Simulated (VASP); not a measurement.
# SiF (P-3m1) in VASP: further runs

SiF is run at these levels: PBE; tasks: relaxation of shape and atoms at fixed volume.

Program: VASP 6.6.1. These are calculated values, not measurements. Logs are shortened: lines on timing, memory, paths and dates and some standing lists are left out, and cuts for length are marked.

## Step 1: The cell of the first run

Symmetry: P-3m1, No. 164, trigonal system. The conventional cell has a = 4.010 Å, b = 4.010 Å, c = 6.323 Å, α = 90.00°, β = 90.00°, γ = 120.00°. Within 2.2 Å of Si (site symmetry 3m) lie 1 F at 1.64 Å. Within 2.2 Å of F (site symmetry 3m) lie 1 Si at 1.64 Å.

## Step 2: Relaxation of shape and atoms at fixed volume, PBE (22.01 Å³/atom)

INCAR

```
PREC = Accurate
ENCUT = 600
EDIFF = 1E-7
ISMEAR = 0
SIGMA = 0.02
LREAL = False
LASPH = True
NELM = 80
ALGO = Normal
ISIF = 4
LWAVE = False
LCHARG = False
GGA = PE
IBRION = 2
NSW = 50
EDIFFG = -0.01
```

KPOINTS

```
regular mesh
0
Gamma
  12 12 6
```

POSCAR

```
SiF
1.0
    4.0101515862      0.0000000000      0.0000000000
   -2.0050757931      3.4728931467      0.0000000000
    0.0000000000      0.0000000000      6.3226061221
Si F
2 2
Direct
    0.6666666667      0.3333333333      0.9442615267
    0.3333333333      0.6666666667      0.0557384733
    0.6666666667      0.3333333333      0.6843038551
    0.3333333333      0.6666666667      0.3156961449
```

Potentials or basis: VASP PAW PBE potentials, release 64 (Si, F).

On the command line:

```
> cat potpaw_PBE.64/Si/POTCAR potpaw_PBE.64/F/POTCAR > POTCAR
> mpirun -np 1 vasp_std > vasp.out
```

OUTCAR:

```text
PREC = Accurate
   ENCUT = 600
   EDIFF = 1E-7
   ISMEAR = 0
   LREAL = False
   LASPH = True
   NELM = 80
   ISIF = 4
   GGA = PE
   IBRION = 2
   NSW = 50
   EDIFFG = -0.01

 ion  position               nearest neighbor table
   1  0.667  0.333  0.944-   3 1.64   2 2.42   2 2.42   2 2.42
   2  0.333  0.667  0.056-   4 1.64   1 2.42   1 2.42   1 2.42
   3  0.667  0.333  0.684-   1 1.64
   4  0.333  0.667  0.316-   2 1.64

  LATTYP: Found a hexagonal cell.
 ALAT       =     4.0101515862
 C/A-ratio  =     1.5766501555

  Lattice vectors:

 A1 = (   4.0101515862,   0.0000000000,   0.0000000000)
 A2 = (  -2.0050757931,   3.4728931467,   0.0000000000)
 A3 = (   0.0000000000,   0.0000000000,   6.3226061221)

Analysis of symmetry for initial positions (statically):
=====================================================================
 Subroutine PRICEL returns:
 Original cell was already a primitive cell.

 Routine SETGRP: Setting up the symmetry group for a
 hexagonal supercell.

 Subroutine GETGRP returns: Found 12 space group operations
 (whereof 12 operations were pure point group operations)
 out of a pool of 24 trial point group operations.

The static configuration has the point symmetry D_3d.

Analysis of symmetry for dynamics (positions and initial velocities):
=====================================================================
 Subroutine PRICEL returns:
 Original cell was already a primitive cell.

 Routine SETGRP: Setting up the symmetry group for a
 hexagonal supercell.

 Subroutine GETGRP returns: Found 12 space group operations
 (whereof 12 operations were pure point group operations)
 out of a pool of 24 trial point group operations.

The dynamic configuration has the point symmetry D_3d.

 Subroutine INISYM returns: Found 12 space group operations
 (whereof 12 operations are pure point group operations),
 and found     1 'primitive' translations

----------------------------------------------------------------------------------------

                                     Primitive cell

  volume of cell :      88.0538

  direct lattice vectors                    reciprocal lattice vectors
     4.010151586  0.000000000  0.000000000     0.249367132  0.143972181  0.000000000
    -2.005075793  3.472893147  0.000000000     0.000000000  0.287944362  0.000000000
     0.000000000  0.000000000  6.322606122     0.000000000  0.000000000  0.158162628

  length of vectors
     4.010151586  4.010151586  6.322606122     0.287944362  0.287944362  0.158162628

  position of ions in fractional coordinates (direct lattice)
     0.666666667  0.333333333  0.944261527
     0.333333333  0.666666667  0.055738473
     0.666666667  0.333333333  0.684303855
     0.333333333  0.666666667  0.315696145

  ion indices of the primitive-cell ions
   primitive index   ion index
                 1           1
                 2           2
                 3           3
                 4           4

----------------------------------------------------------------------------------------

 KPOINTS: regular mesh

Automatic generation of k-mesh.
 Grid dimensions read from file:
 generate k-points for:   12   12    6

 Generating k-lattice:

  Cartesian coordinates                     Fractional coordinates (reciprocal lattice)
     0.020780594  0.011997682  0.000000000     0.083333333  0.000000000  0.000000000
     0.000000000  0.023995363  0.000000000     0.000000000  0.083333333  0.000000000
     0.000000000  0.000000000  0.026360438     0.000000000  0.000000000  0.166666667

  Length of vectors
     0.023995363  0.023995363  0.026360438

  Shift w.r.t. Gamma in fractional coordinates (k-lattice)
     0.000000000  0.000000000  0.000000000

 Subroutine IBZKPT returns following result:
 ===========================================

 Found    100 irreducible k-points:

 Following reciprocal coordinates:
            Coordinates               Weight
  0.000000  0.000000  0.000000      1.000000
  0.083333 -0.000000  0.000000      6.000000
  0.166667  0.000000  0.000000      6.000000
  0.250000 -0.000000  0.000000      6.000000
  0.333333 -0.000000  0.000000      6.000000
  0.416667 -0.000000  0.000000      6.000000
[... 16 lines left out ...]
  0.166667  0.000000  0.166667      6.000000
  0.000000  0.166667  0.166667      6.000000
 [... further k-points ...]
   k-points           NKPTS =    100   k-points in BZ     NKDIM =    100   number of bands    NBANDS=     15
   number of dos      NEDOS =    301   number of ions     NIONS =      4
   total plane-waves  NPLWV =  55296
   dimension x,y,z NGX =    32 NGY =   32 NGZ =   54
   dimension x,y,z NGXF=    64 NGYF=   64 NGZF=  108
   ions per type =               2   2
   NGX,Y,Z   is equivalent  to a cutoff of  13.27, 13.27, 14.20 a.u.
   NGXF,Y,Z  is equivalent  to a cutoff of  26.53, 26.53, 28.40 a.u.
 SYSTEM =  unknown system
   PREC   = accura    normal or accurate (medium, high low for compatibility)
   ISTART =      0    job   : 0-new  1-cont  2-samecut
   ICHARG =      2    charge: 1-file 2-atom 10-const
   ISPIN  =      1    spin polarized calculation?
   LNONCOLLINEAR =      F non collinear calculations
   LSORBIT =      F    spin-orbit coupling
   LASPH  =      T    aspherical Exc in radial PAW
   ENCUT  =  600.0 eV  44.10 Ry    6.64 a.u.   8.01  8.01 12.63*2*pi/ulx,y,z
   NELM   =     80;   NELMIN=  2; NELMDL= -5     # of ELM steps
   EDIFF  = 0.1E-06   stopping-criterion for ELM
   LREAL  =      F    real-space projection
   EDIFFG = -.1E-01   stopping-criterion for IOM
   NSW    =     50    number of steps for IOM
   IBRION =      2    ionic relax: 0-MD 1-quasi-New 2-CG
   NFREE  =      1    steps in history (QN), initial steepest desc. (CG)
   ISIF   =      4    stress and relaxation
   ISYM   =      2    0-nonsym 1-usesym 2-fastsym
   POTIM  = 0.5000    time-step for ionic-motion
   TEBEG  =    0.0;   TEEND  =   0.0 temperature during run
   PSTRESS=    0.0 pullay stress
   NELECT =      22.0000    total number of electrons
   NUPDOWN=      -1.0000    fix difference up-down
   EMIN   =  10.00;   EMAX   =-10.00  energy-range for DOS
   EFERMI =   0.00;   METHOD = LEGACY
   ISMEAR =     0;   SIGMA  =   0.02  broadening in eV -4-tet -1-fermi 0-gaus
   EFERMI_NEDOS =   21; number of points for ismear=-14 and -15
   IALGO  =     38    algorithm
   IMIX   =      4    mixing-type and parameters
     AMIX     =   0.40;   BMIX     =  1.00
     AMIX_MAG =   1.60;   BMIX_MAG =  1.00
  volume/ion in A,a.u.               =      22.01       148.55
  Fermi-wavevector in a.u.,A,eV,Ry     =   1.031097  1.948491 14.465190  1.063161
  Thomas-Fermi vector in A             =   2.165228
   LORBIT       =      0    0 simple, 1 ext, 2 COOP (PROOUT), +10 PAW based schemes
   GGA     = PE    functional components
   LHFCALC =     F    Hartree Fock is set to
   AEXX    =    0.0000 exact exchange contribution
   IVDW    =     0    specifies the selected vdW correction
   LEPSILON=     F    determine dielectric tensor
   LRPA    =     F    only Hartree local field effects (RPA)
 conjugate gradient relaxation of ions
 non-spin polarized calculation
 Gauss-broadening in eV      SIGMA  =   0.02
  energy-cutoff  :      600.00
  volume of cell :       88.05
 maximum number of plane-waves:      2957
   NGX = 17   NGY = 17   NGZ = 25

--------------------------------------- Ionic step        1  -------------------------------------------

 number of electron      21.9999997 magnetization

 Free energy of the ion-electron system (eV)
  ---------------------------------------------------
  ext. energy  EPLUGINS =         0.00000000
  ---------------------------------------------------
  free energy    TOTEN  =       -21.22334533 eV

  energy without entropy =      -21.22334533  energy(sigma->0) =      -21.22334533

------------------------ aborting loop because EDIFF is reached ----------------------------------------

  FORCE on cell =-STRESS in cart. coord.  units (eV):
  Direction    XX          YY          ZZ          XY          YZ          ZX
  --------------------------------------------------------------------------------------
  -------------------------------------------------------------------------------------
  Total       -0.7505399     -0.7505399     -1.2688648     -0.0000000     -0.0000000      0.0000000
  in kB      -13.6563944    -13.6563944    -23.0875366     -0.0000000     -0.0000000      0.0000000
  external PRESSURE =     -16.8001085 kB  Pullay stress =       0.0000000 kB
[... 95 lines left out ...]
  FREE ENERGIE OF THE ION-ELECTRON SYSTEM (eV)
  ---------------------------------------------------
  free  energy   TOTEN  =       -21.2251464187 eV

  energy  without entropy=      -21.2251464187  energy(sigma->0) =      -21.22514642

[... ionic steps 4 to 7 ...]

--------------------------------------- Ionic step        8  -------------------------------------------

 number of electron      21.9999995 magnetization

------------------------ aborting loop because EDIFF is reached ----------------------------------------

  FORCE on cell =-STRESS in cart. coord.  units (eV):
  Direction    XX          YY          ZZ          XY          YZ          ZX
  --------------------------------------------------------------------------------------
  -------------------------------------------------------------------------------------
  Total       -0.1664669     -0.1664669     -0.0763967      0.0000000      0.0000000      0.0000000
  in kB       -3.0289355     -3.0289355     -1.3900712      0.0000000      0.0000000      0.0000000
  external PRESSURE =      -2.4826474 kB  Pullay stress =       0.0000000 kB
[... 61 lines left out ...]
  energy  without entropy=      -21.2319529401  energy(sigma->0) =      -21.23195294

--------------------------------------- Ionic step       10  -------------------------------------------

 number of electron      21.9999995 magnetization

 Free energy of the ion-electron system (eV)
  ---------------------------------------------------
  ext. energy  EPLUGINS =         0.00000000
  ---------------------------------------------------
  free energy    TOTEN  =       -21.23292015 eV

  energy without entropy =      -21.23292015  energy(sigma->0) =      -21.23292015

 E-fermi :   0.8506     XC(G=0):  -7.3531

 val. band max:        0.6822458862   @ k =   0.0000   0.0000   0.5000
 cond. band min:       1.2740631086   @ k =   0.0000   0.0000   0.5000
 fundamental gap:      0.5918172223
 Fermi energy:         0.8505890296

 k-point     1 :       0.0000    0.0000    0.0000
  band No.  band energies     occupation
      1     -23.6552      2.00000
      2     -23.5976      2.00000
      3      -9.4972      2.00000
      4      -6.3128      2.00000
      5      -5.1176      2.00000
      6      -4.3961      2.00000
      7      -4.3960      2.00000
      8      -4.1826      2.00000
      9      -4.1826      2.00000
     10       0.6766      2.00000
     11       0.6766      2.00000
     12       1.5135      0.00000
     13       4.4013      0.00000
     14       4.4013      0.00000
     15       4.5397      0.00000
[... 397 lines left out ...]
 k-point    24 :       0.0000    0.1667    0.1667
  band No.  band energies     occupation
      1     -23.6442      2.00000
      2     -23.6001      2.00000
      3      -9.2502      2.00000
      4      -6.4146      2.00000
      5      -5.0973      2.00000
      6      -4.5593      2.00000
      7      -4.4414      2.00000
      8      -4.2001      2.00000
      9      -4.1502      2.00000
     10      -0.8406      2.00000
     11       0.2899      2.00000
     12       2.1205      0.00000
     13       3.9280      0.00000
     14       5.4040      0.00000
     15       5.8242      0.00000

 [... further k-points ...]
[... 5 lines left out ...]
  --------------------------------------------------------------------------------------
  -------------------------------------------------------------------------------------
  Total       -0.1573890     -0.1573890     -0.1524678      0.0000000      0.0000000      0.0000000
  in kB       -2.8637604     -2.8637604     -2.7742173      0.0000000      0.0000000      0.0000000
  external PRESSURE =      -2.8339127 kB  Pullay stress =       0.0000000 kB
[... 19 lines left out ...]
  FREE ENERGIE OF THE ION-ELECTRON SYSTEM (eV)
  ---------------------------------------------------
  free  energy   TOTEN  =       -21.2329201520 eV

  energy  without entropy=      -21.2329201520  energy(sigma->0) =      -21.23292015

 reached required accuracy - stopping structural energy minimisation
```

It took 5.3 min on 1 thread of Intel Xeon 6975P-C (Granite Rapids), shared host; peak memory 0.31 GiB.

What came out:

```
Free energy                  : -21.2329 eV
Energy gained by relaxing    : 2.4 meV/atom
Ionic steps                  : 10
Pressure after relaxing      : -0.3 GPa
Largest force after relaxing : 0.007 eV/Å
Band gap on the k mesh       : 0.59 eV
```

Forces on the atoms (eV/Å):
```
Si   0.000  0.000 -0.007
Si   0.000  0.000  0.007
F    0.000  0.000 -0.002
F    0.000  0.000  0.002
```

The path:
| step | energy change (eV) | largest force (eV/Å) | pressure (GPa) | volume (Å³) |
| --- | --- | --- | --- | --- |
| 1 | 0.0000 | 0.2975 | -1.68 | 88.05 |
| 2 | 0.0068 | 0.6231 | -0.36 | 88.05 |
| 3 | -0.0018 | 0.1345 | -1.28 | 88.05 |
| 4 | -0.0038 | 0.0659 | -1.13 | 88.05 |
| 5 | -0.0055 | 0.0734 | -0.84 | 88.05 |
| 6 | -0.0072 | 0.0530 | -0.70 | 88.05 |
| 7 | -0.0095 | 0.0231 | -0.28 | 88.05 |
| 8 | -0.0096 | 0.0261 | -0.25 | 88.05 |
| 9 | -0.0086 | 0.1693 | -0.53 | 88.05 |
| 10 | -0.0096 | 0.0067 | -0.28 | 88.05 |

Final structure:
```
Si F
1.0
     3.97261    0.00000    0.00000
    -1.98630    3.44038    0.00000
     0.00000    0.00000    6.44268
Si F
2 2
Direct
  0.66667 0.33333 0.94609
  0.33333 0.66667 0.05391
  0.66667 0.33333 0.69240
  0.33333 0.66667 0.30760
```

A k mesh can miss the band edges.

## Step 3: Relaxation of shape and atoms at fixed volume, PBE (22.65 Å³/atom)

This run uses another cell than the first one, of 22.65 Å³/atom.

INCAR

```
PREC     = Accurate       # precision mode
ENCUT    = 600            # plane-wave cutoff, eV
EDIFF    = 1E-7           # SCF threshold, eV
ISMEAR   = 0              # smearing method
SIGMA    = 0.02           # smearing width, eV
LREAL    = F              # projectors in reciprocal space
LASPH    = T              # aspherical terms in the spheres
NELM     = 80             # most SCF steps
ALGO     = Normal         # electronic algorithm
ISIF     = 4              # what is computed and relaxed
LWAVE    = F              # write WAVECAR
LCHARG   = F              # write CHGCAR
GGA      = PE             # functional
IBRION   = 2              # ionic algorithm
NSW      = 50             # ionic steps
EDIFFG   = -0.01          # ionic threshold
```

KPOINTS is that of step 2.

POSCAR

```
SiF
1.0
    4.0120601293      0.0000000000      0.0000000000
   -2.0060300646      3.4745459935      0.0000000000
    0.0000000000      0.0000000000      6.5005706201
Si F
2 2
Direct
    0.6666666667      0.3333333333      0.9457946172
    0.3333333333      0.6666666667      0.0542053828
    0.6666666667      0.3333333333      0.6929764234
    0.3333333333      0.6666666667      0.3070235766
```

Potentials or basis: VASP PAW PBE potentials, release 64 (Si, F).

On the command line:

```
> cat potpaw_PBE.64/Si/POTCAR potpaw_PBE.64/F/POTCAR > POTCAR
> mpirun -np 1 vasp_std > vasp.out
```

Wall time 7.6 min (1 thread of Intel Xeon 6975P-C (Granite Rapids), shared host); peak memory 0.31 GiB.

Results (log left out):

```yaml
Free_energy: -21.2310 eV
Energy_gained_by_relaxing: 2.4 meV/atom
Ionic_steps: 11
Pressure_after_relaxing: -0.4 GPa
Largest_force_after_relaxing: 0.005 eV/Å
Band_gap_on_the_k_mesh: 0.61 eV
```

Forces on the atoms (eV/Å):
```
Si   0.000  0.000  0.005
Si   0.000  0.000 -0.005
F    0.000  0.000  0.002
F    0.000  0.000 -0.002
```

The path:
```csv
step,energy change (eV),largest force (eV/Å),pressure (GPa),volume (Å³)
1,0.0000,0.2854,-1.69,90.62
2,0.0059,0.5883,-0.47,90.62
3,-0.0017,0.1317,-1.31,90.62
4,-0.0037,0.0652,-1.17,90.62
5,-0.0054,0.0639,-0.89,90.62
6,-0.0070,0.0593,-0.80,90.62
7,-0.0093,0.0540,-0.51,90.62
8,-0.0060,0.3441,0.14,90.62
9,-0.0094,0.0113,-0.42,90.62
10,-0.0094,0.0103,-0.42,90.62
11,-0.0094,0.0048,-0.39,90.62
```

Final structure:
```
CELL_PARAMETERS angstrom
3.97637 0.00000 0.00000
-1.98819 3.44364 0.00000
0.00000 0.00000 6.61778
ATOMIC_POSITIONS crystal
Si 0.66667 0.33333 0.94742
Si 0.33333 0.66667 0.05258
F 0.66667 0.33333 0.70042
F 0.33333 0.66667 0.29958
```

Levels at points of the mesh, in eV from the valence-band top:
| k point | band 8 | band 9 | band 10 | band 11 | band 12 | band 13 | band 14 | band 15 |
| --- | --- | --- | --- | --- | --- | --- | --- | --- |
| (0.00, 0.00, 0.00) | -4.87 | -4.87 | 0.00 | 0.00 | 0.81 | 3.72 | 3.72 | 3.81 |
| (0.50, 0.00, 0.00) | -4.90 | -4.52 | -3.81 | -1.10 | 1.72 | 3.99 | 4.73 | 8.17 |
| (0.00, 0.00, 0.50) | -4.92 | -4.92 | 0.00 | 0.00 | 0.61 | 3.49 | 3.71 | 3.71 |
| (0.50, 0.00, 0.50) | -4.98 | -4.66 | -3.87 | -1.09 | 1.72 | 3.83 | 4.68 | 8.17 |

A k mesh can miss the band edges.
